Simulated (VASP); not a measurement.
# SnSe2 (P-3m1) in VASP: further runs

SnSe2 is run at these levels: PBE+D3(BJ); tasks: single point.

All numbers are computed with VASP 6.6.1; they aren't measurements. Logs are shortened: lines on timing, memory, paths and dates and some standing lists are left out, and cuts for length are marked.

**Measured values to compare with.**

From “Temperature Dependent Excitonic Transition Energy and Enhanced Electron-Phonon Coupling in Layered Ternary SnS2-xSex Semiconductors with Fully Tunable Stoichiometry”, 2021, pmc:8069899, for a bulk crystal of SnSe2 at 300 K: band gap 1.207 eV (an exciton energy, a little under the gap).

The results are compared with them further down.

## (1) The cell of the first run

Symmetry: P-3m1, No. 164, trigonal system. Conventional cell: a = 3.549 Å, b = 3.549 Å, c = 6.662 Å, α = 90.00°, β = 90.00°, γ = 120.00°. Sn (site symmetry -3m) has 6 Se at 2.71 Å and 6 Sn at 3.55 Å within 3.6 Å. Se (site symmetry 3m) has 3 Sn at 2.71 Å and 9 Se at 3.55 to 3.74 Å within 3.8 Å.

## (2) Single point, PBE+D3(BJ) (24.22 Å³/atom)

Input file INCAR:

```
SYSTEM = SnSe2
ALGO = Normal
EDIFF = 1E-6
ENCUT = 500
GGA = PE
GGA_COMPAT = .FALSE.
ISIF = 2
ISMEAR = 0
IVDW = 12
LASPH = .TRUE.
LCHARG = .FALSE.
LREAL = .FALSE.
LWAVE = .FALSE.
NBANDS = 20
NELM = 120
PREC = Accurate
SIGMA = 0.03
```

Input file KPOINTS:

```
k-points
0
G
  12 12 6
  0 0 0
```

Input file POSCAR:

```
SnSe2
1.0
    3.5486025595      0.0000000000      0.0000000000
   -1.7743012798      3.0731799644      0.0000000000
    0.0000000000      0.0000000000      6.6621464451
Sn Se
1 2
Direct
    0.0000000000      0.0000000000      0.0000000000
    0.3333333333      0.6666666667      0.2651331237
    0.6666666667      0.3333333333      0.7348668763
```

Potentials or basis: VASP PAW PBE potentials, release 64 (Sn_d, Se).

Run with:

```
$ cat potpaw_PBE.64/Sn_d/POTCAR potpaw_PBE.64/Se/POTCAR > POTCAR
$ mpirun -np 1 vasp_std > vasp.out
```

OUTCAR:

```text
SYSTEM = SnSe2
   EDIFF = 1E-6
   ENCUT = 500
   GGA = PE
   ISIF = 2
   ISMEAR = 0
   IVDW = 12
   LASPH = .TRUE.
   LREAL = .FALSE.
   NELM = 120
   PREC = Accurate
 IVDW          = 12

 ion  position               nearest neighbor table
   1  0.000  0.000  0.000-   2 2.71   3 2.71   2 2.71   3 2.71   3 2.71   2 2.71
   2  0.333  0.667  0.265-   1 2.71   1 2.71   1 2.71
   3  0.667  0.333  0.735-   1 2.71   1 2.71   1 2.71

  LATTYP: Found a hexagonal cell.
 ALAT       =     3.5486025595
 C/A-ratio  =     1.8774000000

  Lattice vectors:

 A1 = (   3.5486025595,   0.0000000000,   0.0000000000)
 A2 = (  -1.7743012798,   3.0731799644,   0.0000000000)
 A3 = (   0.0000000000,   0.0000000000,   6.6621464451)

Analysis of symmetry for initial positions (statically):
=====================================================================
 Subroutine PRICEL returns:
 Original cell was already a primitive cell.

 Routine SETGRP: Setting up the symmetry group for a
 hexagonal supercell.

 Subroutine GETGRP returns: Found 12 space group operations
 (whereof 12 operations were pure point group operations)
 out of a pool of 24 trial point group operations.

The static configuration has the point symmetry D_3d.

Analysis of symmetry for dynamics (positions and initial velocities):
=====================================================================
 Subroutine PRICEL returns:
 Original cell was already a primitive cell.

 Routine SETGRP: Setting up the symmetry group for a
 hexagonal supercell.

 Subroutine GETGRP returns: Found 12 space group operations
 (whereof 12 operations were pure point group operations)
 out of a pool of 24 trial point group operations.

The dynamic configuration has the point symmetry D_3d.

 Subroutine INISYM returns: Found 12 space group operations
 (whereof 12 operations are pure point group operations),
 and found     1 'primitive' translations

----------------------------------------------------------------------------------------

                                     Primitive cell

  volume of cell :      72.6540

  direct lattice vectors                    reciprocal lattice vectors
     3.548602559  0.000000000  0.000000000     0.281801070  0.162697924  0.000000000
    -1.774301280  3.073179964  0.000000000     0.000000000  0.325395848  0.000000000
     0.000000000  0.000000000  6.662146445     0.000000000  0.000000000  0.150101774

  length of vectors
     3.548602559  3.548602559  6.662146445     0.325395848  0.325395848  0.150101774

  position of ions in fractional coordinates (direct lattice)
     0.000000000  0.000000000  0.000000000
     0.333333333  0.666666667  0.265133124
     0.666666667  0.333333333  0.734866876

  ion indices of the primitive-cell ions
   primitive index   ion index
                 1           1
                 2           2
                 3           3

----------------------------------------------------------------------------------------

 KPOINTS: k-points

Automatic generation of k-mesh.
 Grid dimensions read from file:
 generate k-points for:   12   12    6

 Generating k-lattice:

  Cartesian coordinates                     Fractional coordinates (reciprocal lattice)
     0.023483423  0.013558160  0.000000000     0.083333333 -0.000000000  0.000000000
     0.000000000  0.027116321  0.000000000     0.000000000  0.083333333  0.000000000
     0.000000000  0.000000000  0.025016962     0.000000000  0.000000000  0.166666667

  Length of vectors
     0.027116321  0.027116321  0.025016962

  Shift w.r.t. Gamma in fractional coordinates (k-lattice)
     0.000000000  0.000000000  0.000000000

 Subroutine IBZKPT returns following result:
 ===========================================

 Found    100 irreducible k-points:

 Following reciprocal coordinates:
            Coordinates               Weight
  0.000000  0.000000  0.000000      1.000000
  0.083333  0.000000  0.000000      6.000000
  0.166667  0.000000  0.000000      6.000000
  0.250000  0.000000  0.000000      6.000000
  0.333333  0.000000  0.000000      6.000000
[... 52 lines left out ...]
[... 12 lines left out ...]
     19      13.5729      0.00000
     20      15.2697      0.00000

 k-point     6 :       0.4167    0.0000    0.0000
  band No.  band energies     occupation
      1     -16.4947      2.00000
      2     -16.4002      2.00000
      3     -16.3704      2.00000
      4     -16.3347      2.00000
      5     -16.3065      2.00000
      6      -7.6429      2.00000
[... 12 lines left out ...]
     19      13.6601      0.00000
     20      14.8253      0.00000

 k-point     7 :       0.5000    0.0000    0.0000
  band No.  band energies     occupation
      1     -16.4995      2.00000
      2     -16.4038      2.00000
      3     -16.3686      2.00000
      4     -16.3309      2.00000
      5     -16.3021      2.00000
      6      -7.3852      2.00000
[... 12 lines left out ...]
     19      14.1101      0.00000
     20      14.1518      0.00000
[... 277 lines left out ...]
 k-point    20 :       0.0000    0.0000    0.1667
  band No.  band energies     occupation
      1     -16.4430      2.00000
      2     -16.4430      2.00000
      3     -16.3659      2.00000
      4     -16.3381      2.00000
      5     -16.3381      2.00000
      6      -9.3144      2.00000
[... 12 lines left out ...]
     19      14.4880      0.00000
     20      14.4884      0.00000

 k-point    21 :       0.0833    0.0000    0.1667
  band No.  band energies     occupation
      1     -16.4455      2.00000
      2     -16.4368      2.00000
      3     -16.3622      2.00000
      4     -16.3433      2.00000
      5     -16.3389      2.00000
      6      -9.2303      2.00000
[... 12 lines left out ...]
     19      13.4709      0.00000
     20      14.7852      0.00000

 k-point    22 :       0.0000    0.0833    0.1667
  band No.  band energies     occupation
      1     -16.4455      2.00000
      2     -16.4368      2.00000
      3     -16.3622      2.00000
      4     -16.3433      2.00000
      5     -16.3389      2.00000
      6      -9.2302      2.00000
[... 12 lines left out ...]
     19      13.5726      0.00000
     20      14.5215      0.00000

 k-point    23 :       0.1667    0.0000    0.1667
  band No.  band energies     occupation
      1     -16.4536      2.00000
      2     -16.4200      2.00000
      3     -16.3577      2.00000
      4     -16.3505      2.00000
      5     -16.3409      2.00000
      6      -8.9833      2.00000
[... 12 lines left out ...]
     19      13.8822      0.00000
     20      14.0419      0.00000

 k-point    24 :       0.0000    0.1667    0.1667
  band No.  band energies     occupation
      1     -16.4536      2.00000
      2     -16.4200      2.00000
      3     -16.3578      2.00000
      4     -16.3505      2.00000
      5     -16.3409      2.00000
      6      -8.9828      2.00000
[... 12 lines left out ...]
     19      13.5066      0.00000
     20      14.1605      0.00000

 [... further k-points ...]

------------------------ aborting loop because EDIFF is reached ----------------------------------------

 Edisp (eV)   -1.15176

 E8    (eV) :    -0.5030

  FORCE on cell =-STRESS in cart. coord.  units (eV):
  Direction    XX          YY          ZZ          XY          YZ          ZX
  --------------------------------------------------------------------------------------
  -------------------------------------------------------------------------------------
  Total       4.37012     4.37012    -2.77429    -0.00000    -0.00000     0.00000
  in kB      96.37064    96.37064   -61.17912    -0.00000    -0.00000     0.00000
  external pressure =       43.85 kB  Pullay stress =        0.00 kB

 VOLUME and BASIS-vectors are now :
 -----------------------------------------------------------------------------
  energy-cutoff  :      500.00
  volume of cell :       72.65
      direct lattice vectors                 reciprocal lattice vectors
     3.548602559  0.000000000  0.000000000     0.281801070  0.162697924  0.000000000
    -1.774301280  3.073179964  0.000000000     0.000000000  0.325395848  0.000000000
     0.000000000  0.000000000  6.662146445     0.000000000  0.000000000  0.150101774

 POSITION                                       TOTAL-FORCE (eV/Angst)
 -----------------------------------------------------------------------------------
      0.00000      0.00000      0.00000        -0.000000      0.000000     -0.000000
     -0.00000      2.04879      1.76636        -0.000000      0.000000     -0.621549
      1.77430      1.02439      4.89579         0.000000      0.000000      0.621549
 -----------------------------------------------------------------------------------
    total drift:                               -0.000000      0.000000      0.000000

  FREE ENERGIE OF THE ION-ELECTRON SYSTEM (eV)
  ---------------------------------------------------
  free  energy   TOTEN  =       -12.4433488508 eV

  energy  without entropy=      -12.4430745680  energy(sigma->0) =      -12.44321171
```

It took 2.6 min on 1 thread of Intel Xeon 8259CL, shared host; peak memory 0.29 GiB.

What came out:

```yaml
Free_energy: -12.4433 eV
Pressure: 4.4 GPa
Largest_force: 0.622 eV/Å
Band_gap_on_the_k_mesh: zero (bands 13 and 14 overlap by 0.46 eV)
Dispersion_energy_per_atom: -0.384 eV
```

Forces in eV/Å, atoms in the order of the input:
```
Sn   0.000  0.000  0.000
Se   0.000  0.000 -0.622
Se   0.000  0.000  0.622
```

Levels at points of the mesh, in eV from the Fermi level:
| k point | band 9 | band 10 | band 11 | band 12 | band 13 | band 14 | band 15 | band 16 | band 17 | band 18 |
| --- | --- | --- | --- | --- | --- | --- | --- | --- | --- | --- |
| (0.00, 0.00, 0.00) | -1.88 | -0.29 | -0.29 | -0.08 | -0.08 | 0.73 | 3.78 | 5.01 | 5.01 | 6.72 |
| (0.50, 0.00, 0.00) | -5.46 | -4.16 | -2.56 | -2.37 | -0.62 | 0.64 | 3.12 | 4.41 | 4.66 | 4.67 |
| (0.00, 0.00, 0.50) | -3.87 | -0.39 | -0.39 | 0.06 | 0.06 | 2.79 | 3.60 | 4.84 | 4.84 | 6.72 |
| (0.50, 0.00, 0.50) | -5.83 | -3.29 | -2.20 | -1.85 | -0.96 | -0.40 | 2.38 | 4.16 | 4.70 | 5.30 |

Caveat: the cell stands under pressure; semilocal functionals underestimate gaps, so a narrow gap can read as zero; spin-orbit coupling is left out, which moves the levels of the heavy elements.

## (3) Single point, PBE+D3(BJ) (24.22 Å³/atom)

Input file INCAR:

```
SYSTEM = SnSe2
  PREC = Accurate
  ENCUT = 500
  EDIFF = 1E-6
  ISMEAR = 0
  SIGMA = 0.03
  LREAL = .False.
  LASPH = .True.
  NELM = 120
  ALGO = Normal
  ISIF = 2
  LWAVE = .False.
  LCHARG = .False.
  GGA = PE
  IVDW = 12
  NBANDS = 20
  GGA_COMPAT = .False.
```

Input file KPOINTS:

```
Automatic mesh
0
Gamma
  12 12 6
  0 0 0
```

Input file POSCAR:

```
SnSe2
1.0
    3.9260626439      0.0000000000      0.0000000000
   -1.9630313220      3.4000699864      0.0000000000
    0.0000000000      0.0000000000      5.4427006432
Sn Se
1 2
Direct
    0.0000000000      0.0000000000      0.0000000000
    0.3333333333      0.6666666667      0.2651331237
    0.6666666667      0.3333333333      0.7348668763
```

Potentials or basis: VASP PAW PBE potentials, release 64 (Sn_d, Se).

Run with:

```
$ cat potpaw_PBE.64/Sn_d/POTCAR potpaw_PBE.64/Se/POTCAR > POTCAR
$ mpirun -np 1 vasp_std > vasp.out
```

Wall time 3.6 min (1 thread of Intel Xeon 8259CL, shared host); peak memory 0.28 GiB.

The run converged. Its results:

```yaml
Free_energy: -12.7325 eV
Pressure: 4.2 GPa
Largest_force: 1.006 eV/Å
Band_gap_on_the_k_mesh: zero (filled and empty bands touch)
Dispersion_energy_per_atom: -0.386 eV
```

Forces in eV/Å, atoms in the order of the input:
```
Sn   0.000  0.000  0.000
Se   0.000  0.000  1.006
Se   0.000  0.000 -1.006
```

Stress tensor (GPa, compression positive):
```
2.47 0.00 0.00
0.00 2.47 0.00
0.00 0.00 7.60
```

Levels at points of the mesh, in eV from the Fermi level:
```
           k point  band 9  band 10  band 11  band 12  band 13  band 14  band 15  band 16  band 17  band 18
(0.00, 0.00, 0.00)   -1.80    -1.80    -1.70    -1.70    -0.24     0.02     1.73     3.75     3.75     8.15
(0.50, 0.00, 0.00)   -4.84    -3.93    -3.81    -2.20    -0.94     0.56     2.95     4.41     4.51     7.62
(0.00, 0.00, 0.50)   -2.73    -2.02    -2.02    -1.28    -1.28     1.50     1.74     3.04     3.04     6.91
(0.50, 0.00, 0.50)   -5.90    -3.50    -2.28    -1.92    -1.86     0.76     3.62     4.60     5.91     6.02
```

Caveat: the cell stands under pressure; semilocal functionals underestimate gaps, so a narrow gap can read as zero; spin-orbit coupling is left out, which moves the levels of the heavy elements; forces of over 1 eV/Å act on the atoms, so gaps and moduli don't describe the material at rest.

## (4) Single point, PBE+D3(BJ) (24.22 Å³/atom)

Input file INCAR:

```
PREC = Accurate ; ENCUT = 500
EDIFF = 1E-6 ; ISMEAR = 0
SIGMA = 0.03 ; LREAL = False
LASPH = True ; NELM = 120
ALGO = Normal ; ISIF = 2
LWAVE = False ; LCHARG = True
GGA = PE ; IVDW = 12
LELF = True ; LVHAR = True
NBANDS = 20 ; GGA_COMPAT = False
```

Input file KPOINTS:

```
Automatic mesh
0
Gamma
  12 12 6
```

Input file POSCAR:

```
SnSe2
1.0
    3.6210871371      0.0000000000      0.0000000000
   -1.8105435686      3.1359534500      0.0000000000
    0.0000000000      0.0000000000      6.3980988625
Sn Se
1 2
Direct
    0.0000000000      0.0000000000      0.0000000000
    0.3333333333      0.6666666667      0.2651331237
    0.6666666667      0.3333333333      0.7348668763
```

Run with:

```
$ cat potpaw_PBE.64/Sn_d/POTCAR potpaw_PBE.64/Se/POTCAR > POTCAR
$ mpirun -np 1 vasp_std > vasp.out
```

Wall time 2.8 min (1 thread of Intel Xeon 8259CL, shared host); peak memory 0.29 GiB.

Results (log left out):

```yaml
Free_energy: -12.6764 eV
Pressure: 4.2 GPa
Largest_force: 0.284 eV/Å
Band_gap_on_the_k_mesh: zero (filled and empty bands overlap)
Dispersion_energy_per_atom: -0.384 eV
```

Forces on the atoms (eV/Å):
```
Sn   0.000  0.000  0.000
Se   0.000  0.000 -0.284
Se   0.000  0.000  0.284
```

Stress tensor (GPa, compression positive):
```
 7.55  0.00  0.00
 0.00  7.55  0.00
 0.00  0.00 -2.44
```

Levels at points of the mesh, in eV from the Fermi level:
| k point | band 9 | band 10 | band 11 | band 12 | band 13 | band 14 | band 15 | band 16 | band 17 | band 18 |
| --- | --- | --- | --- | --- | --- | --- | --- | --- | --- | --- |
| (0.00, 0.00, 0.00) | -1.20 | -0.43 | -0.43 | -0.22 | -0.22 | 1.00 | 3.51 | 4.86 | 4.86 | 7.08 |
| (0.50, 0.00, 0.00) | -5.17 | -3.89 | -2.51 | -2.26 | -0.53 | 0.92 | 3.35 | 4.59 | 4.82 | 5.52 |
| (0.00, 0.00, 0.50) | -3.42 | -0.56 | -0.56 | -0.03 | -0.03 | 2.90 | 3.38 | 4.62 | 4.62 | 7.00 |
| (0.50, 0.00, 0.50) | -5.64 | -2.87 | -2.30 | -1.53 | -0.96 | -0.02 | 2.95 | 4.29 | 4.97 | 5.64 |

Caveat: the cell stands under pressure; semilocal functionals underestimate gaps, so a narrow gap can read as zero; spin-orbit coupling is left out, which moves the levels of the heavy elements.

## (5) Single point, PBE+D3(BJ) (25.58 Å³/atom)

This run uses another cell than the first one, of 25.58 Å³/atom.

Input file INCAR:

```
PREC = Accurate
ENCUT = 500
EDIFF = 1E-6
ISMEAR = 0
SIGMA = 0.03
LREAL = False
LASPH = True
NELM = 120
ALGO = Normal
ISIF = 2
LWAVE = False
LCHARG = False
GGA = PE
IVDW = 12
NBANDS = 20
GGA_COMPAT = False
```

KPOINTS is that of step 4.

Input file POSCAR:

```
SnSe2
1.0
    4.0801535813      0.0000000000      0.0000000000
   -2.0400767907      3.5335166527      0.0000000000
    0.0000000000      0.0000000000      5.3233763775
Sn Se
1 2
Direct
    0.0000000000      0.0000000000      0.0000000000
    0.3333333333      0.6666666667      0.2651331237
    0.6666666667      0.3333333333      0.7348668763
```

Run with:

```
$ cat potpaw_PBE.64/Sn_d/POTCAR potpaw_PBE.64/Se/POTCAR > POTCAR
$ mpirun -np 1 vasp_std > vasp.out
```

It took 2.3 min on 1 thread of Intel Xeon 8259CL, shared host; peak memory 0.29 GiB.

It converged, with:

```yaml
Free_energy: -12.6758 eV
Pressure: -0.1 GPa
Largest_force: 0.741 eV/Å
Band_gap_on_the_k_mesh: zero (bands 13 and 14 overlap by 0.12 eV)
Dispersion_energy_per_atom: -0.365 eV
```

Forces on the atoms (eV/Å):
```
Sn   0.000  0.000  0.000
Se   0.000  0.000  0.741
Se   0.000  0.000 -0.741
```

Stress tensor (GPa, compression positive):
```
-2.07  0.00  0.00
 0.00 -2.07  0.00
 0.00  0.00  3.81
```

Levels at points of the mesh, in eV from the Fermi level:
```tsv
k point	band 9	band 10	band 11	band 12	band 13	band 14	band 15	band 16	band 17	band 18
(0.00, 0.00, 0.00)	-1.86	-1.86	-1.83	-1.83	-0.76	0.16	1.55	3.62	3.62	8.09
(0.50, 0.00, 0.00)	-4.32	-3.88	-3.42	-1.94	-0.85	0.49	2.88	4.34	4.63	7.36
(0.00, 0.00, 0.50)	-2.35	-2.09	-2.09	-1.37	-1.37	1.06	1.52	2.81	2.81	6.69
(0.50, 0.00, 0.50)	-5.50	-3.39	-2.00	-1.91	-1.84	0.94	3.58	5.00	5.87	6.47
```

Caveat: semilocal functionals underestimate gaps, so a narrow gap can read as zero; spin-orbit coupling is left out, which moves the levels of the heavy elements.

## (6) Summary

| cell | gap on the mesh (eV) | pressure (GPa) | largest force (eV/Å) |
| --- | --- | --- | --- |
| a = 3.549, b = 3.549, c = 6.662 Å, angles 90.0, 90.0, 120.0°, 3 atoms | none | 4.4 | 0.62 |
| a = 3.926, b = 3.926, c = 5.443 Å, angles 90.0, 90.0, 120.0°, 3 atoms | none | 4.2 | 1.01 |
| a = 3.621, b = 3.621, c = 6.398 Å, angles 90.0, 90.0, 120.0°, 3 atoms | none | 4.2 | 0.28 |
| a = 4.080, b = 4.080, c = 5.323 Å, angles 90.0, 90.0, 120.0°, 3 atoms | none | -0.1 | 0.74 |

Alike in all rows: task single point; level PBE+D3(BJ); potentials or basis VASP PAW PBE potentials, release 64 (Sn_d, Se); no spin polarisation; k mesh 12 × 12 × 6; cutoff (eV) 500; smearing gaussian 0.03 eV.

Caveats: semilocal functionals underestimate gaps, so a narrow gap can read as zero; spin-orbit coupling is left out, which moves the levels of the heavy elements; the cell stands under pressure (at least some runs); forces of over 1 eV/Å act on the atoms, so gaps and moduli don't describe the material at rest (at least some runs).

Total energies depend on the potentials used, so only differences within one code and one set of settings carry meaning.

## (7) Comparison with measurements

Step 5. Measured gap of SnSe2: 1.207 eV (an exciton energy, a little under the gap; 300 K; “Temperature Dependent Excitonic Transition Energy and Enhanced Electron-Phonon Coupling in Layered Ternary SnS2-xSex Semiconductors with Fully Tunable Stoichiometry”, 2021, pmc:8069899). This calculation gives 0.00 eV (-1.21 eV). So large a miss can be the level of theory's own, or it may mean another phase, state or a wrong row. Spin-orbit coupling on Se, Sn is left out. The value is that of PBE+D3(BJ) on a finite k mesh, which can miss the band edges, without temperature or zero-point motion. Semilocal functionals fall short of measured gaps as a rule.
